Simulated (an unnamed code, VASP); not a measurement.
Al: VASP beside the unnamed code

The input INCAR:

```
ALGO = Fast
EDIFF = 1E-6
ENCUT = 520
GGA = PE
ISIF = 2
ISMEAR = 0
IVDW = 12
LASPH = T
LCHARG = F
LREAL = F
LWAVE = F
NBANDS = 14
NELM = 60
PREC = Accurate
SIGMA = 0.15
```

KPOINTS

```
k-points
0
Gamma
  18 18 4
```

POSCAR

```
Al
1.0
    2.7769904488      0.0000000000      0.0000000000
   -1.3884952244      2.4049442747      0.0000000000
    0.0000000000      0.0000000000      9.2410470711
Al
4
Direct
   -0.1725398516      0.0000000000      0.0000000000
    0.3333333333      0.6666666667      0.2500000000
    0.1725398516      0.0000000000      0.5000000000
    0.6666666667      0.3333333333      0.7500000000
```

Input for the unnamed code:

```yaml
crystal:
  lattice:
    - [2.7769904488, 0.0, 0.0]
    - [-1.3884952244, 2.4049442747, 0.0]
    - [0.0, 0.0, 9.2410470711]
  atoms:
    - { symbol: Al, position: [-0.1725398516, 0.0, 0.0] }
    - { symbol: Al, position: [0.3333333333, 0.6666666667, 0.25] }
    - { symbol: Al, position: [0.1725398516, 0.0, 0.5] }
    - { symbol: Al, position: [0.6666666667, 0.3333333333, 0.75] }
basis:
  ecutwfc: 420
kpoints:
  mp_grid: { grid: [18, 18, 4] }
hamiltonian:
  xc: pbe
  pseudopotentials: { kind: paw, paw: { folder: soft_1 } }
  dispersion: d3bj
scf:
  occupations: { method: gaussian, width: 0.15 }
output:
  forces: true
  stress: true
  eigenvalues: true
```

Change from the starting cell: mode 4 frozen in at -0.486 Å, equal normal strain along x and y -0.0133.

Alike in both runs: task single point; functional PBE; dispersion D3(BJ); k mesh 18 × 18 × 4; occupations gaussian, width 0.15 eV; no spin polarisation.

|  | VASP | unnamed code |
| --- | --- | --- |
| version | VASP 6.6.1 | unnamed code |
| potentials or method | VASP PAW PBE potentials, release 64 (Al) | scalar-relativistic, plane waves, PAW |
| plane-wave cutoff (eV) | 520 | 420 |
| valence electrons in the cell | 12 | 12 |

|  | VASP | unnamed code | unnamed code less VASP |
| --- | --- | --- | --- |
| gap on the k mesh at the Fermi level (eV) | none | none | - |
| pressure (GPa) | 4.5 | 4.5 | -0.01 |
| traceless stress, the component that is largest in VASP (GPa) | 2.16 | 2.16 | +0.002 |
| rms of the force components (eV/Å) | 0.221 | 0.221 | +0.0002 |

Atom by atom the forces differ by 0.000 eV/Å (rms over components). A gap of «none» marks a metal or a gap that the smearing closes.

Run times:

|  | VASP | unnamed code |
| --- | --- | --- |
| wall time | not given | 23 s |
| run on | 1 core | 2 threads |
| processor | Intel Xeon Platinum 8259CL (Skylake/Cascade Lake) | Arm Neoverse N1 |
| launch command | `mpirun -np 1 vasp_std > vasp.out` | `dft run input.yaml --threads 2 --pin off --max-ram 4096MiB --backend cpu --events-out ev --progress --plain --runs-dir out` |

Each run was timed once on a host shared with other jobs, which can slow it. A run may also have computed things that aren't shown. The unnamed code was a development build. These times show the scale of the cost.
